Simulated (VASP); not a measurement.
# CaZrF4 (F-43m) in VASP: notebook

Runs on CaZrF4. Level: PBE. Tasks: single point, relaxation of cell and atoms.

Everything below comes from runs of VASP 6.6.1. Logs are shortened: lines on timing, memory, paths and dates and some standing lists are left out, and cuts for length are marked.

## Step 1: The cell of the first run

Symmetry: F-43m, No. 216, cubic system. The conventional cell has a = 6.690 Å, b = 6.690 Å, c = 6.690 Å, α = 90.00°, β = 90.00°, γ = 90.00°. Ca (site symmetry -43m) has 12 F at 2.77 Å and 4 Zr at 2.90 Å within 3.7 Å. Within 3.7 Å of Zr (site symmetry -43m) lie 12 F at 2.77 Å and 4 Ca at 2.90 Å. F (site symmetry 3m) has 6 F at 2.36 to 2.38 Å and 3 Zr at 2.77 Å and 3 Ca at 2.77 Å within 3.1 Å.

The cell was generated, and may not be a known phase.

## Step 2: Single point, PBE

The input, INCAR:

```
SYSTEM = CaZrF4
PREC     = Accurate       ! precision mode
ENCUT    = 520            ! plane-wave cutoff, eV
EDIFF    = 1E-6           ! SCF threshold, eV
ISMEAR   = 0              ! smearing method
SIGMA    = 0.1            ! smearing width, eV
LREAL    = .FALSE.        ! projectors in reciprocal space
LASPH    = .TRUE.         ! aspherical terms in the spheres
NELM     = 60             ! most SCF steps
ALGO     = Normal         ! electronic algorithm
ISIF     = 2              ! what is computed and relaxed
LWAVE    = .FALSE.        ! write WAVECAR
LCHARG   = .FALSE.        ! write CHGCAR
GGA      = PE             ! functional
NBANDS   = 34             ! bands
```

The input, KPOINTS:

```
regular mesh
0
G
  4 4 4
  0 0 0
```

The input, POSCAR:

```
CaZrF4
1.0
    0.0000000000      3.3448962850      3.3448962850
    3.3448962850      0.0000000000      3.3448962850
    3.3448962850      3.3448962850      0.0000000000
Ca Zr F
1 1 4
Direct
    0.5000000000      0.5000000000      0.5000000000
    0.2500000000      0.2500000000      0.2500000000
    0.8755248473      0.3734254582      0.8755248473
    0.3734254582      0.8755248473      0.8755248473
    0.8755248473      0.8755248473      0.8755248473
    0.8755248473      0.8755248473      0.3734254582
```

Potentials or basis: VASP PAW PBE potentials, release 64 (Ca_sv, Zr_sv, F).

Started as:

```bash
> cat potpaw_PBE.64/Ca_sv/POTCAR potpaw_PBE.64/Zr_sv/POTCAR potpaw_PBE.64/F/POTCAR > POTCAR
> mpirun -np 1 vasp_std > vasp.out
```

OUTCAR:

```text
SYSTEM = CaZrF4
   PREC = Accurate
   ENCUT = 520
   EDIFF = 1E-6
   ISMEAR = 0
   LREAL = .FALSE.
   LASPH = .TRUE.
   NELM = 60
   ISIF = 2
   GGA = PE

 ion  position               nearest neighbor table
   1  0.500  0.500  0.500-   2 2.90   2 2.90   2 2.90   2 2.90
   2  0.250  0.250  0.250-   3 2.77   4 2.77   6 2.77   5 2.77   5 2.77   5 2.77   3 2.77   4 2.77
                             6 2.77   4 2.77   3 2.77   6 2.77   1 2.90   1 2.90   1 2.90   1 2.90
   3  0.876  0.373  0.876-   2 2.77   2 2.77   2 2.77
   4  0.373  0.876  0.876-   2 2.77   2 2.77   2 2.77
   5  0.876  0.876  0.876-   2 2.77   2 2.77   2 2.77
   6  0.876  0.876  0.373-   2 2.77   2 2.77   2 2.77

  LATTYP: Found a face centered cubic cell.
 ALAT       =     6.6897925700

  Lattice vectors:

 A1 = (   0.0000000000,   3.3448962850,   3.3448962850)
 A2 = (   3.3448962850,   0.0000000000,   3.3448962850)
 A3 = (   3.3448962850,   3.3448962850,   0.0000000000)

Analysis of symmetry for initial positions (statically):
=====================================================================
 Subroutine PRICEL returns:
 Original cell was already a primitive cell.

 Routine SETGRP: Setting up the symmetry group for a
 face centered cubic supercell.

 Subroutine GETGRP returns: Found 24 space group operations
 (whereof 24 operations were pure point group operations)
 out of a pool of 48 trial point group operations.

The static configuration has the point symmetry T_d .

Analysis of symmetry for dynamics (positions and initial velocities):
=====================================================================
 Subroutine PRICEL returns:
 Original cell was already a primitive cell.

 Routine SETGRP: Setting up the symmetry group for a
 face centered cubic supercell.

 Subroutine GETGRP returns: Found 24 space group operations
 (whereof 24 operations were pure point group operations)
 out of a pool of 48 trial point group operations.

The dynamic configuration has the point symmetry T_d .

 Subroutine INISYM returns: Found 24 space group operations
 (whereof 24 operations are pure point group operations),
 and found     1 'primitive' translations

----------------------------------------------------------------------------------------

                                     Primitive cell

  volume of cell :      74.8476

  direct lattice vectors                    reciprocal lattice vectors
     0.000000000  3.344896285  3.344896285    -0.149481466  0.149481466  0.149481466
     3.344896285  0.000000000  3.344896285     0.149481466 -0.149481466  0.149481466
     3.344896285  3.344896285  0.000000000     0.149481466  0.149481466 -0.149481466

  length of vectors
     4.730397691  4.730397691  4.730397691     0.258909494  0.258909494  0.258909494

  position of ions in fractional coordinates (direct lattice)
     0.500000000  0.500000000  0.500000000
     0.250000000  0.250000000  0.250000000
     0.875524847  0.373425458  0.875524847
     0.373425458  0.875524847  0.875524847
     0.875524847  0.875524847  0.875524847
     0.875524847  0.875524847  0.373425458

  ion indices of the primitive-cell ions
   primitive index   ion index
                 1           1
                 2           2
                 3           3
                 4           4
                 5           5
                 6           6

----------------------------------------------------------------------------------------

 KPOINTS: regular mesh

Automatic generation of k-mesh.
 Grid dimensions read from file:
 generate k-points for:    4    4    4

 Generating k-lattice:

  Cartesian coordinates                     Fractional coordinates (reciprocal lattice)
    -0.037370366  0.037370366  0.037370366     0.250000000  0.000000000  0.000000000
     0.037370366 -0.037370366  0.037370366     0.000000000  0.250000000  0.000000000
     0.037370366  0.037370366 -0.037370366     0.000000000  0.000000000  0.250000000

  Length of vectors
     0.064727373  0.064727373  0.064727373

  Shift w.r.t. Gamma in fractional coordinates (k-lattice)
     0.000000000  0.000000000  0.000000000

 Subroutine IBZKPT returns following result:
 ===========================================

 Found      8 irreducible k-points:

 Following reciprocal coordinates:
            Coordinates               Weight
  0.000000  0.000000  0.000000      1.000000
  0.250000  0.000000  0.000000      8.000000
  0.500000  0.000000  0.000000      4.000000
  0.250000  0.250000  0.000000      6.000000
  0.500000  0.250000  0.000000     24.000000
 -0.250000  0.250000  0.000000     12.000000
  0.500000  0.500000  0.000000      3.000000
 -0.250000  0.500000  0.250000      6.000000
   k-points           NKPTS =      8   k-points in BZ     NKDIM =      8   number of bands    NBANDS=     34
   number of dos      NEDOS =    301   number of ions     NIONS =      6
   total plane-waves  NPLWV =  46656
   dimension x,y,z NGX =    36 NGY =   36 NGZ =   36
   dimension x,y,z NGXF=    72 NGYF=   72 NGZF=   72
   ions per type =               1   1   4
   NGX,Y,Z   is equivalent  to a cutoff of  12.65, 12.65, 12.65 a.u.
   NGXF,Y,Z  is equivalent  to a cutoff of  25.30, 25.30, 25.30 a.u.
 SYSTEM =  CaZrF4
   PREC   = accura    normal or accurate (medium, high low for compatibility)
   ISTART =      0    job   : 0-new  1-cont  2-samecut
   ICHARG =      2    charge: 1-file 2-atom 10-const
   ISPIN  =      1    spin polarized calculation?
   LNONCOLLINEAR =      F non collinear calculations
   LSORBIT =      F    spin-orbit coupling
   LASPH  =      T    aspherical Exc in radial PAW
   ENCUT  =  520.0 eV  38.22 Ry    6.18 a.u.   8.80  8.80  8.80*2*pi/ulx,y,z
   NELM   =     60;   NELMIN=  2; NELMDL= -5     # of ELM steps
   EDIFF  = 0.1E-05   stopping-criterion for ELM
   LREAL  =      F    real-space projection
   EDIFFG = 0.1E-04   stopping-criterion for IOM
   NSW    =      0    number of steps for IOM
   IBRION =     -1    ionic relax: 0-MD 1-quasi-New 2-CG
   NFREE  =      0    steps in history (QN), initial steepest desc. (CG)
   ISIF   =      2    stress and relaxation
   ISYM   =      2    0-nonsym 1-usesym 2-fastsym
   POTIM  = 0.5000    time-step for ionic-motion
   TEBEG  =    0.0;   TEEND  =   0.0 temperature during run
   PSTRESS=    0.0 pullay stress
   NELECT =      50.0000    total number of electrons
   NUPDOWN=      -1.0000    fix difference up-down
   EMIN   =  10.00;   EMAX   =-10.00  energy-range for DOS
   EFERMI =   0.00;   METHOD = LEGACY
   ISMEAR =     0;   SIGMA  =   0.10  broadening in eV -4-tet -1-fermi 0-gaus
   EFERMI_NEDOS =   21; number of points for ismear=-14 and -15
   IALGO  =     38    algorithm
   IMIX   =      4    mixing-type and parameters
     AMIX     =   0.40;   BMIX     =  1.00
     AMIX_MAG =   1.60;   BMIX_MAG =  1.00
  volume/ion in A,a.u.               =      12.47        84.18
  Fermi-wavevector in a.u.,A,eV,Ry     =   1.431107  2.704401 27.865656  2.048068
  Thomas-Fermi vector in A             =   2.550880
   LORBIT       =      0    0 simple, 1 ext, 2 COOP (PROOUT), +10 PAW based schemes
   GGA     = PE    functional components
   LHFCALC =     F    Hartree Fock is set to
   AEXX    =    0.0000 exact exchange contribution
   IVDW    =     0    specifies the selected vdW correction
   LEPSILON=     F    determine dielectric tensor
   LRPA    =     F    only Hartree local field effects (RPA)
 non-spin polarized calculation
 Gauss-broadening in eV      SIGMA  =   0.10
  energy-cutoff  :      520.00
  volume of cell :       74.85
 maximum number of plane-waves:      2044
   NGX = 17   NGY = 17   NGZ = 17

 number of electron      50.0000022 magnetization

 Free energy of the ion-electron system (eV)
  ---------------------------------------------------
  ext. energy  EPLUGINS =         0.00000000
  ---------------------------------------------------
  free energy    TOTEN  =       -26.46564828 eV

  energy without entropy =      -26.43332805  energy(sigma->0) =      -26.44948817

 E-fermi :   5.6778     XC(G=0): -10.8870

 val. band max:        5.6145600099   @ k =  -0.2500   0.2500   0.0000
 cond. band min:       5.7132797801   @ k =   0.0000   0.0000   0.0000
 fundamental gap:      0.0987197702
 Fermi energy:         5.6778463531

 k-point     1 :       0.0000    0.0000    0.0000
  band No.  band energies     occupation
      1     -45.0741      2.00000
      2     -35.9524      2.00000
      3     -23.0840      2.00000
      4     -23.0840      2.00000
      5     -23.0840      2.00000
      6     -18.0492      2.00000
[... 26 lines left out ...]
     33       9.9702      0.00000
     34      10.4832      0.00000

 k-point     2 :       0.2500    0.0000    0.0000
  band No.  band energies     occupation
      1     -45.0734      2.00000
      2     -35.9539      2.00000
      3     -23.0988      2.00000
      4     -23.0873      2.00000
      5     -23.0873      2.00000
      6     -17.9857      2.00000
[... 26 lines left out ...]
     33       9.9204      0.00000
     34      10.3458      0.00000

 k-point     3 :       0.5000    0.0000    0.0000
  band No.  band energies     occupation
      1     -45.0726      2.00000
      2     -35.9554      2.00000
      3     -23.1148      2.00000
      4     -23.0906      2.00000
      5     -23.0906      2.00000
      6     -17.8849      2.00000
[... 26 lines left out ...]
     33      10.0689      0.00000
     34      10.0694      0.00000

 k-point     4 :       0.2500    0.2500    0.0000
  band No.  band energies     occupation
      1     -45.0731      2.00000
      2     -35.9544      2.00000
      3     -23.0945      2.00000
      4     -23.0945      2.00000
      5     -23.0905      2.00000
      6     -17.9452      2.00000
[... 26 lines left out ...]
     33       9.8854      0.00000
     34      10.1005      0.00000

 k-point     5 :       0.5000    0.2500    0.0000
  band No.  band energies     occupation
      1     -45.0724      2.00000
      2     -35.9560      2.00000
      3     -23.1189      2.00000
      4     -23.0979      2.00000
      5     -23.0849      2.00000
      6     -17.7754      2.00000
[... 26 lines left out ...]
     33      10.1962      0.00000
     34      10.5825      0.00000

 k-point     6 :      -0.2500    0.2500    0.0000
  band No.  band energies     occupation
      1     -45.0726      2.00000
      2     -35.9555      2.00000
      3     -23.1184      2.00000
      4     -23.0907      2.00000
      5     -23.0860      2.00000
      6     -17.8473      2.00000
[... 26 lines left out ...]
     33      10.2433      0.00000
     34      10.5011      0.00000

 k-point     7 :       0.5000    0.5000    0.0000
  band No.  band energies     occupation
      1     -45.0721      2.00000
      2     -35.9565      2.00000
      3     -23.1052      2.00000
      4     -23.1052      2.00000
      5     -23.0966      2.00000
      6     -17.6606      2.00000
[... 26 lines left out ...]
     33      10.2614      0.00000
     34      10.2614      0.00000

 k-point     8 :      -0.2500    0.5000    0.2500
  band No.  band energies     occupation
      1     -45.0721      2.00000
      2     -35.9565      2.00000
      3     -23.1226      2.00000
      4     -23.1065      2.00000
      5     -23.0794      2.00000
      6     -17.6041      2.00000
[... 26 lines left out ...]
     33      10.7678      0.00000
     34      10.8326      0.00000

------------------------ aborting loop because EDIFF is reached ----------------------------------------

  FORCE on cell =-STRESS in cart. coord.  units (eV):
  Direction    XX          YY          ZZ          XY          YZ          ZX
  --------------------------------------------------------------------------------------
  -------------------------------------------------------------------------------------
  Total        0.0099803      0.0099803      0.0099803     -0.0000000      0.0000000      0.0000000
  in kB        0.2136361      0.2136361      0.2136361     -0.0000000      0.0000000      0.0000000
  external PRESSURE =       0.2136361 kB  Pullay stress =       0.0000000 kB

 VOLUME and BASIS-vectors are now :
 -----------------------------------------------------------------------------
  energy-cutoff  :      520.00
  volume of cell :       74.85
      direct lattice vectors                 reciprocal lattice vectors
     0.000000000  3.344896285  3.344896285    -0.149481466  0.149481466  0.149481466
     3.344896285  0.000000000  3.344896285     0.149481466 -0.149481466  0.149481466
     3.344896285  3.344896285  0.000000000     0.149481466  0.149481466 -0.149481466

 POSITION                                       TOTAL-FORCE (eV/Angst)
 -----------------------------------------------------------------------------------
      3.34490      3.34490      3.34490         0.000000      0.000000     -0.000000
      1.67245      1.67245      1.67245         0.000000      0.000000     -0.000000
      4.17761      5.85708      4.17761         0.001060     -0.001060      0.001060
      5.85708      4.17761      4.17761        -0.001060      0.001060      0.001060
      5.85708      5.85708      5.85708        -0.001060     -0.001060     -0.001060
      4.17761      4.17761      5.85708         0.001060      0.001060     -0.001060
 -----------------------------------------------------------------------------------
    total drift:                               -0.000001     -0.000001     -0.000002

  FREE ENERGIE OF THE ION-ELECTRON SYSTEM (eV)
  ---------------------------------------------------
  free  energy   TOTEN  =       -26.4656482843 eV

  energy  without entropy=      -26.4333280501  energy(sigma->0) =      -26.44948817
```

It took 25 s on 1 thread of Intel Xeon 8481C, shared host; peak memory 0.21 GiB.

What came out:

* Free energy: -26.4656 eV
* Pressure: 0.0 GPa
* Band gap on the k mesh: zero (bands 25 and 26 overlap by 0.12 eV)

Levels at points of the mesh, in eV from the Fermi level:
| k point | band 23 | band 24 | band 25 | band 26 | band 27 | band 28 |
| --- | --- | --- | --- | --- | --- | --- |
| (0.00, 0.00, 0.00) | -1.65 | -1.65 | 0.04 | 0.15 | 0.15 | 0.15 |
| (0.50, 0.00, 0.00) | -1.79 | -1.79 | -0.32 | 0.48 | 0.48 | 1.06 |
| (0.50, 0.50, 0.00) | -1.91 | -1.91 | -0.07 | -0.07 | 0.28 | 0.30 |

Caveat: the k points lie up to 0.41 Å⁻¹ apart.

## Step 3: Single point, PBE

This run uses another cell than the first one, of 14.63 Å³/atom.

The input, INCAR:

```
  PREC = Accurate
  ENCUT = 520
  EDIFF = 1E-6
  ISMEAR = 0
  SIGMA = 0.1
  LREAL = False
  LASPH = True
  NELM = 100
  ALGO = Normal
  ISIF = 2
  LWAVE = False
  LCHARG = True
  GGA = PE
  LELF = True
  LVHAR = True
  NBANDS = 34
```

The input, KPOINTS:

```
Automatic mesh
0
Gamma
  4 4 4
```

The input, POSCAR:

```
CaZrF4
1.0
    0.0000000000      3.5276953500      3.5276953500
    3.5276953500      0.0000000000      3.5276953500
    3.5276953500      3.5276953500      0.0000000000
Ca Zr F
1 1 4
Direct
    0.5000000000      0.5000000000      0.5000000000
    0.2500000000      0.2500000000      0.2500000000
    0.8748729900      0.3753810200      0.8748729900
    0.3753810200      0.8748729900      0.8748729900
    0.8748729900      0.8748729900      0.8748729900
    0.8748729900      0.8748729900      0.3753810200
```

Potentials or basis: VASP PAW PBE potentials, release 64 (Ca_sv, Zr_sv, F).

Started as:

```bash
> cat potpaw_PBE.64/Ca_sv/POTCAR potpaw_PBE.64/Zr_sv/POTCAR potpaw_PBE.64/F/POTCAR > POTCAR
> mpirun -np 1 vasp_std > vasp.out
```

Run time: 38 s. Hardware: 1 thread of Intel Xeon 8481C, shared host; peak memory 0.24 GiB.

It converged, with:

```yaml
Free_energy: -26.0829 eV
Pressure: -8.9 GPa
Largest_force: 0.147 eV/Å
Band_gap_on_the_k_mesh: zero (bands 25 and 26 overlap by 0.02 eV)
```

Forces in eV/Å, atoms in the order of the input:
```
Ca   0.000  0.000  0.000
Zr   0.000  0.000  0.000
F   -0.085  0.085 -0.085
F    0.085 -0.085 -0.085
F    0.085  0.085  0.085
F   -0.085 -0.085  0.085
```

Levels at points of the mesh, in eV from the Fermi level:
| k point | band 22 | band 23 | band 24 | band 25 | band 26 | band 27 | band 28 | band 29 |
| --- | --- | --- | --- | --- | --- | --- | --- | --- |
| (0.00, 0.00, 0.00) | -1.38 | -1.38 | -1.38 | -0.48 | 0.09 | 0.09 | 0.09 | 1.32 |
| (0.50, 0.00, 0.00) | -2.49 | -1.49 | -1.49 | -0.27 | 0.37 | 0.37 | 0.93 | 0.93 |
| (0.50, 0.50, 0.00) | -3.31 | -1.59 | -1.59 | -0.03 | -0.03 | 0.22 | 0.32 | 1.32 |

Caveat: the k points lie up to 0.39 Å⁻¹ apart.

## Step 4: Relaxation of cell and atoms, PBE

This run uses another cell than the first one, of 14.63 Å³/atom.

The input, INCAR:

```
SYSTEM = CaZrF4
ALGO = Normal
EDIFF = 1E-6
EDIFFG = -0.04
ENCUT = 600
GGA = PE
IBRION = 2
ISIF = 3
ISMEAR = 0
LASPH = .TRUE.
LCHARG = .FALSE.
LREAL = .FALSE.
LWAVE = .FALSE.
NELM = 100
NSW = 90
PREC = Accurate
SIGMA = 0.1
```

The input, KPOINTS:

```
k-points
0
G
  4 4 4
  0 0 0
```

POSCAR is that of step 3.

Started as:

```bash
> cat potpaw_PBE.64/Ca_sv/POTCAR potpaw_PBE.64/Zr_sv/POTCAR potpaw_PBE.64/F/POTCAR > POTCAR
> mpirun -np 1 vasp_std > vasp.out
```

Run time: 88 s. Hardware: 1 thread of Intel Xeon 8481C, shared host; peak memory 0.26 GiB.

The run converged. Its results:

```
Free energy                           : -26.5121 eV
Relaxed volume                        : 12.51 Å³/atom
Relaxed cell                          : a = 4.735 Å, b = 4.735 Å, c = 4.735 Å, α = 60.00°, β = 60.00°, γ = 60.00°
Space group after relaxing (to 0.1 Å) : F-43m (No. 216)
Energy gained by relaxing             : 70.5 meV/atom
Ionic steps                           : 3
Pressure after relaxing               : -0.4 GPa
Largest force after relaxing          : 0.030 eV/Å
Band gap on the k mesh                : zero (bands 25 and 26 overlap by 0.12 eV)
```

Forces in eV/Å, atoms in the order of the input:
```
Ca   0.000  0.000  0.000
Zr   0.000  0.000  0.000
F    0.017 -0.017  0.017
F   -0.017  0.017  0.017
F   -0.017 -0.017 -0.017
F    0.017  0.017 -0.017
```

Step by step:
```csv
step,energy change (eV),largest force (eV/Å),pressure (GPa),volume (Å³)
1,0.0000,0.1469,-8.96,87.80
2,-0.3947,0.0250,-2.87,77.81
3,-0.4228,0.0303,-0.36,75.04
```

Final structure:
```
CELL_PARAMETERS angstrom
0.00000 3.34781 3.34781
3.34781 0.00000 3.34781
3.34781 3.34781 0.00000
ATOMIC_POSITIONS crystal
Ca 0.50000 0.50000 0.50000
Zr 0.25000 0.25000 0.25000
F 0.87563 0.37311 0.87563
F 0.37311 0.87563 0.87563
F 0.87563 0.87563 0.87563
F 0.87563 0.87563 0.37311
```

Levels at points of the mesh, in eV from the Fermi level:
| k point | band 22 | band 23 | band 24 | band 25 | band 26 | band 27 | band 28 | band 29 |
| --- | --- | --- | --- | --- | --- | --- | --- | --- |
| (0.00, 0.00, 0.00) | -1.65 | -1.65 | -1.65 | 0.03 | 0.15 | 0.15 | 0.15 | 1.58 |
| (0.50, 0.00, 0.00) | -2.93 | -1.79 | -1.79 | -0.32 | 0.48 | 0.48 | 1.05 | 1.05 |
| (0.50, 0.50, 0.00) | -4.00 | -1.91 | -1.91 | -0.07 | -0.07 | 0.28 | 0.31 | 1.58 |

Caveat: the k points lie up to 0.41 Å⁻¹ apart in the final cell.

## Step 5: The runs side by side

```tsv
task	cell	cutoff (eV)	gap on the mesh (eV)	pressure (GPa)	largest force (eV/Å)
single point	a = 4.730 Å, angles 60.0°, 6 atoms, atomic positions A	520	none	0.0	-
single point	a = 4.989 Å, angles 60.0°, 6 atoms, atomic positions B	520	none	-8.9	0.15
relaxation of cell and atoms	relaxed from a = 4.989 Å, angles 60.0°, 6 atoms, atomic positions B	600	none	-0.4	0.03
```

Alike in all rows: level PBE; potentials or basis VASP PAW PBE potentials, release 64 (Ca_sv, Zr_sv, F); no spin polarisation; k mesh 4 × 4 × 4; smearing gaussian 0.1 eV.

Caveats: all runs use coarse meshes.

Absolute energies hang on the potentials; compare differences alone.

The gap in the log of VASP goes by the Fermi energy; the results here count the filled bands.